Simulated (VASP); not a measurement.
# Al2Cu (Fmmm) in VASP: single point with LDA

Aim: the single point of Al2Cu with LDA.

Everything below comes from runs of VASP 6.6.1. Logs are shortened: lines on timing, memory, paths and dates and some standing lists are left out, and cuts for length are marked.

## Step 1: The cell of the first run

The structure is orthorhombic, space group Fmmm (No. 69). Conventional cell: a = 5.320 Å, b = 5.623 Å, c = 6.067 Å, α = 90.00°, β = 90.00°, γ = 90.00°. Within 3.2 Å of Al (site symmetry 222) lie 4 Cu at 2.46 Å and 6 Al at 2.66 to 3.03 Å. Within 3.2 Å of Cu (site symmetry mmm) lie 8 Al at 2.46 Å.

## Step 2: Single point, LDA

INCAR

```
SYSTEM = Al2Cu
  PREC = Accurate
  ENCUT = 520
  EDIFF = 1E-7
  ISMEAR = 0
  SIGMA = 0.15
  LREAL = .FALSE.
  LASPH = .TRUE.
  NELM = 100
  ALGO = Fast
  ISIF = 2
  LWAVE = .FALSE.
  LCHARG = .FALSE.
  GGA = CA
  NBANDS = 16
```

KPOINTS

```
regular mesh
0
G
  14 14 14
  0 0 0
```

POSCAR

```
Al2Cu
1.0
   -1.8809812342      1.8809812342      3.0335643484
    1.8809812342     -1.8809812342      3.0335643484
    1.9880305765      1.9880305765     -3.0335643484
Al Cu
2 1
Direct
    0.7500000000      0.2500000000      0.5000000000
    0.2500000000      0.7500000000      0.5000000000
    0.5000000000      0.5000000000      0.0000000000
```

Potentials or basis: VASP PAW LDA potentials, release 64 (Al, Cu).

Started as:

```bash
$ cat potpaw_LDA.64/Al/POTCAR potpaw_LDA.64/Cu/POTCAR > POTCAR
$ mpirun -np 1 vasp_std > vasp.out
```

OUTCAR:

```text
SYSTEM = Al2Cu
   PREC = Accurate
   ENCUT = 520
   EDIFF = 1E-7
   ISMEAR = 0
   LREAL = .FALSE.
   LASPH = .TRUE.
   NELM = 100
   ISIF = 2
   GGA = CA

 ion  position               nearest neighbor table
   1  0.750  0.250  0.500-   3 2.46   3 2.46   3 2.46   3 2.46   2 2.66   2 2.66   2 2.81   2 2.81
                             2 3.03   2 3.03
   2  0.250  0.750  0.500-   3 2.46   3 2.46   3 2.46   3 2.46   1 2.66   1 2.66   1 2.81   1 2.81
                             1 3.03   1 3.03
   3  0.500  0.500  0.000-   2 2.46   1 2.46   1 2.46   2 2.46   1 2.46   2 2.46   2 2.46   1 2.46

  LATTYP: Found a face centered orthorhombic cell.
 ALAT       =     5.3202183439
 B/A-ratio  =     1.0569114356
 C/A-ratio  =     1.1403909209

  Lattice vectors:

 A1 = (   1.9880305765,   1.9880305765,   3.0335643484)
 A2 = (   1.8809812342,  -1.8809812342,   3.0335643484)
 A3 = (   3.8690118107,   0.1070493423,   0.0000000000)

Analysis of symmetry for initial positions (statically):
=====================================================================
 Subroutine PRICEL returns:
 Original cell was already a primitive cell.

 Routine SETGRP: Setting up the symmetry group for a
 face centered orthorhombic supercell.

 Subroutine GETGRP returns: Found  8 space group operations
 (whereof  8 operations were pure point group operations)
 out of a pool of  8 trial point group operations.

The static configuration has the point symmetry D_2h.

Analysis of symmetry for dynamics (positions and initial velocities):
=====================================================================
 Subroutine PRICEL returns:
 Original cell was already a primitive cell.

 Routine SETGRP: Setting up the symmetry group for a
 face centered orthorhombic supercell.

 Subroutine GETGRP returns: Found  8 space group operations
 (whereof  8 operations were pure point group operations)
 out of a pool of  8 trial point group operations.

The dynamic configuration has the point symmetry D_2h.

 Subroutine INISYM returns: Found  8 space group operations
 (whereof  8 operations are pure point group operations),
 and found     1 'primitive' translations

----------------------------------------------------------------------------------------

                                     Primitive cell

  volume of cell :      45.3754

  direct lattice vectors                    reciprocal lattice vectors
    -1.880981234  1.880981234  3.033564348    -0.007156761  0.258661947  0.164822612
     1.880981234 -1.880981234  3.033564348     0.258661947 -0.007156761  0.164822612
     1.988030576  1.988030576 -3.033564348     0.251505186  0.251505186  0.000000000

  length of vectors
     4.034686290  4.034686290  4.136066223     0.306795885  0.306795885  0.355682045

  position of ions in fractional coordinates (direct lattice)
     0.750000000  0.250000000  0.500000000
     0.250000000  0.750000000  0.500000000
     0.500000000  0.500000000  0.000000000

  ion indices of the primitive-cell ions
   primitive index   ion index
                 1           1
                 2           2
                 3           3

----------------------------------------------------------------------------------------

 KPOINTS: regular mesh

Automatic generation of k-mesh.
 Grid dimensions read from file:
 generate k-points for:   14   14   14

 Generating k-lattice:

  Cartesian coordinates                     Fractional coordinates (reciprocal lattice)
    -0.000511197  0.018475853  0.011773044     0.071428571  0.000000000  0.000000000
     0.018475853 -0.000511197  0.011773044     0.000000000  0.071428571  0.000000000
     0.017964656  0.017964656  0.000000000     0.000000000  0.000000000  0.071428571

  Length of vectors
     0.021913992  0.021913992  0.025405860

  Shift w.r.t. Gamma in fractional coordinates (k-lattice)
     0.000000000  0.000000000  0.000000000

 Subroutine IBZKPT returns following result:
 ===========================================

 Found    428 irreducible k-points:

 Following reciprocal coordinates:
            Coordinates               Weight
  0.000000  0.000000  0.000000      1.000000
  0.071429 -0.000000  0.000000      8.000000
  0.142857 -0.000000  0.000000      8.000000
  0.214286 -0.000000  0.000000      8.000000
  0.285714 -0.000000  0.000000      8.000000
  0.357143 -0.000000  0.000000      8.000000
[... 16 lines left out ...]
  0.214286  0.142857  0.000000      8.000000
  0.285714  0.142857  0.000000      8.000000
 [... further k-points ...]
   k-points           NKPTS =    428   k-points in BZ     NKDIM =    428   number of bands    NBANDS=     16
   number of dos      NEDOS =    301   number of ions     NIONS =      3
   total plane-waves  NPLWV =  28800
   dimension x,y,z NGX =    30 NGY =   30 NGZ =   32
   dimension x,y,z NGXF=    60 NGYF=   60 NGZF=   64
   ions per type =               2   1
   NGX,Y,Z   is equivalent  to a cutoff of  12.36, 12.36, 12.86 a.u.
   NGXF,Y,Z  is equivalent  to a cutoff of  24.72, 24.72, 25.72 a.u.
 SYSTEM =  Al2Cu
   PREC   = accura    normal or accurate (medium, high low for compatibility)
   ISTART =      0    job   : 0-new  1-cont  2-samecut
   ICHARG =      2    charge: 1-file 2-atom 10-const
   ISPIN  =      1    spin polarized calculation?
   LNONCOLLINEAR =      F non collinear calculations
   LSORBIT =      F    spin-orbit coupling
   LASPH  =      T    aspherical Exc in radial PAW
   ENCUT  =  520.0 eV  38.22 Ry    6.18 a.u.   7.50  7.50  7.69*2*pi/ulx,y,z
   NELM   =    100;   NELMIN=  2; NELMDL= -5     # of ELM steps
   EDIFF  = 0.1E-06   stopping-criterion for ELM
   LREAL  =      F    real-space projection
   EDIFFG = 0.1E-05   stopping-criterion for IOM
   NSW    =      0    number of steps for IOM
   IBRION =     -1    ionic relax: 0-MD 1-quasi-New 2-CG
   NFREE  =      0    steps in history (QN), initial steepest desc. (CG)
   ISIF   =      2    stress and relaxation
   ISYM   =      2    0-nonsym 1-usesym 2-fastsym
   POTIM  = 0.5000    time-step for ionic-motion
   TEBEG  =    0.0;   TEEND  =   0.0 temperature during run
   PSTRESS=    0.0 pullay stress
   NELECT =      17.0000    total number of electrons
   NUPDOWN=      -1.0000    fix difference up-down
   EMIN   =  10.00;   EMAX   =-10.00  energy-range for DOS
   EFERMI =   0.00;   METHOD = LEGACY
   ISMEAR =     0;   SIGMA  =   0.15  broadening in eV -4-tet -1-fermi 0-gaus
   EFERMI_NEDOS =   21; number of points for ismear=-14 and -15
   IALGO  =     68    algorithm
   IMIX   =      4    mixing-type and parameters
     AMIX     =   0.40;   BMIX     =  1.00
     AMIX_MAG =   1.60;   BMIX_MAG =  1.00
  volume/ion in A,a.u.               =      15.13       102.07
  Fermi-wavevector in a.u.,A,eV,Ry     =   1.180187  2.230230 18.950763  1.392842
  Thomas-Fermi vector in A             =   2.316484
   LORBIT       =      0    0 simple, 1 ext, 2 COOP (PROOUT), +10 PAW based schemes
   GGA     = CA    functional components
   LHFCALC =     F    Hartree Fock is set to
   AEXX    =    0.0000 exact exchange contribution
   IVDW    =     0    specifies the selected vdW correction
   LEPSILON=     F    determine dielectric tensor
   LRPA    =     F    only Hartree local field effects (RPA)
 non-spin polarized calculation
 RMM-DIIS sequential band-by-band and
 Gauss-broadening in eV      SIGMA  =   0.15
  energy-cutoff  :      520.00
  volume of cell :       45.38
 maximum number of plane-waves:      1247
   NGX = 15   NGY = 15   NGZ = 15

 number of electron      17.0000011 magnetization

 Free energy of the ion-electron system (eV)
  ---------------------------------------------------
  ext. energy  EPLUGINS =         0.00000000
  ---------------------------------------------------
  free energy    TOTEN  =       -13.57526878 eV

  energy without entropy =      -13.56606010  energy(sigma->0) =      -13.57066444

 E-fermi :   7.3253     XC(G=0): -10.8776

 val. band max:        7.3220062631   @ k =   0.3571   0.1429   0.0000
 cond. band min:       7.3460614854   @ k =   0.4286   0.0714   0.0714
 fundamental gap:      0.0240552224
 Fermi energy:         7.3253179269

 k-point     1 :       0.0000    0.0000    0.0000
  band No.  band energies     occupation
      1      -3.1831      2.00000
      2       2.4880      2.00000
      3       2.5494      2.00000
      4       2.6154      2.00000
      5       3.0255      2.00000
      6       3.2195      2.00000
[... 8 lines left out ...]
     15      13.8777      0.00000
     16      14.6979      0.00000

 k-point     2 :       0.0714   -0.0000    0.0000
  band No.  band energies     occupation
      1      -3.1122      2.00000
      2       2.4811      2.00000
      3       2.5508      2.00000
      4       2.6196      2.00000
      5       3.0246      2.00000
      6       3.2150      2.00000
[... 8 lines left out ...]
     15      13.9383      0.00000
     16      14.3885      0.00000

 k-point     3 :       0.1429   -0.0000    0.0000
  band No.  band energies     occupation
      1      -2.9003      2.00000
      2       2.4303      2.00000
      3       2.5718      2.00000
      4       2.6374      2.00000
      5       3.0263      2.00000
      6       3.2036      2.00000
[... 8 lines left out ...]
     15      13.8436      0.00000
     16      14.5116      0.00000

 k-point     4 :       0.2143   -0.0000    0.0000
  band No.  band energies     occupation
      1      -2.5504      2.00000
      2       2.3151      2.00000
      3       2.6137      2.00000
      4       2.6605      2.00000
      5       3.0414      2.00000
      6       3.1907      2.00000
[... 8 lines left out ...]
     15      14.1470      0.00000
     16      14.9371      0.00000
[... 324 lines left out ...]
 k-point    22 :       0.1429    0.1429    0.0000
  band No.  band energies     occupation
      1      -2.4802      2.00000
      2       2.4252      2.00000
      3       2.5530      2.00000
      4       2.6964      2.00000
      5       2.9838      2.00000
      6       3.1995      2.00000
[... 8 lines left out ...]
     15      15.9558      0.00000
     16      17.0291      0.00000

 k-point    23 :       0.2143    0.1429    0.0000
  band No.  band energies     occupation
      1      -2.0665      2.00000
      2       2.3194      2.00000
      3       2.5789      2.00000
      4       2.7386      2.00000
      5       2.9854      2.00000
      6       3.1869      2.00000
[... 8 lines left out ...]
     15      16.6429      0.00000
     16      17.3084      0.00000

 k-point    24 :       0.2857    0.1429    0.0000
  band No.  band energies     occupation
      1      -1.5279      2.00000
      2       2.0988      2.00000
      3       2.6104      2.00000
      4       2.7562      2.00000
      5       3.0223      2.00000
      6       3.1607      2.00000
[... 8 lines left out ...]
     15      16.0936      0.00000
     16      17.8617      0.00000

 [... further k-points ...]

------------------------ aborting loop because EDIFF is reached ----------------------------------------

  FORCE on cell =-STRESS in cart. coord.  units (eV):
  Direction    XX          YY          ZZ          XY          YZ          ZX
  --------------------------------------------------------------------------------------
  -------------------------------------------------------------------------------------
  Total        1.4472050      1.4472050     -1.3628502     -1.1961687      0.0000000      0.0000000
  in kB       51.0998822     51.0998822    -48.1213682    -42.2359532      0.0000000      0.0000000
  external PRESSURE =      18.0261320 kB  Pullay stress =       0.0000000 kB

 VOLUME and BASIS-vectors are now :
 -----------------------------------------------------------------------------
  energy-cutoff  :      520.00
  volume of cell :       45.38
      direct lattice vectors                 reciprocal lattice vectors
    -1.880981234  1.880981234  3.033564348    -0.007156761  0.258661947  0.164822612
     1.880981234 -1.880981234  3.033564348     0.258661947 -0.007156761  0.164822612
     1.988030576  1.988030576 -3.033564348     0.251505186  0.251505186  0.000000000

 POSITION                                       TOTAL-FORCE (eV/Angst)
 -----------------------------------------------------------------------------------
      0.05352      1.93451      1.51678         0.000000      0.000000     -0.000000
      1.93451      0.05352      1.51678        -0.000000     -0.000000     -0.000000
      0.00000      0.00000      3.03356        -0.000000     -0.000000      0.000000
 -----------------------------------------------------------------------------------
    total drift:                                0.000000     -0.000000      0.000000

  FREE ENERGIE OF THE ION-ELECTRON SYSTEM (eV)
  ---------------------------------------------------
  free  energy   TOTEN  =       -13.5752687758 eV

  energy  without entropy=      -13.5660601043  energy(sigma->0) =      -13.57066444
```

It took 7.3 min on 1 thread of Intel Xeon Platinum 8488C (Sapphire Rapids), shared host; peak memory 0.39 GiB.

What came out:

```
Free energy            : -13.5753 eV
Pressure               : 1.8 GPa
Band gap on the k mesh : zero (an odd number of electrons rules out a gap without spin polarisation)
```

Stress tensor (GPa, compression positive):
```
 5.11 -4.22  0.00
-4.22  5.11  0.00
 0.00  0.00 -4.81
```

Levels at points of the mesh, in eV from the Fermi level:
| k point | band 7 | band 8 | band 9 | band 10 | band 11 | band 12 |
| --- | --- | --- | --- | --- | --- | --- |
| (0.00, 0.00, 0.00) | 2.35 | 2.40 | 3.04 | 3.08 | 3.42 | 3.89 |
| (0.50, 0.00, 0.00) | -4.02 | 0.06 | 1.10 | 2.26 | 3.16 | 4.73 |
| (0.50, 0.50, 0.00) | -3.65 | -2.70 | -2.15 | -0.26 | 1.17 | 9.13 |
| (0.00, 0.00, 0.50) | -3.77 | -2.50 | -1.54 | 0.43 | 1.57 | 8.71 |
| (0.50, 0.50, 0.50) | -3.98 | -1.75 | -1.33 | 1.37 | 1.95 | 9.08 |

Caveat: the cell differs from its parent crystal (strain +e along x and -e along y -0.0267, strain +e along z and -e/2 along x and y +0.0700); the stress differs along the axes, from -5 to 5 GPa.

The gap in the log of VASP goes by the Fermi energy; the results here count the filled bands.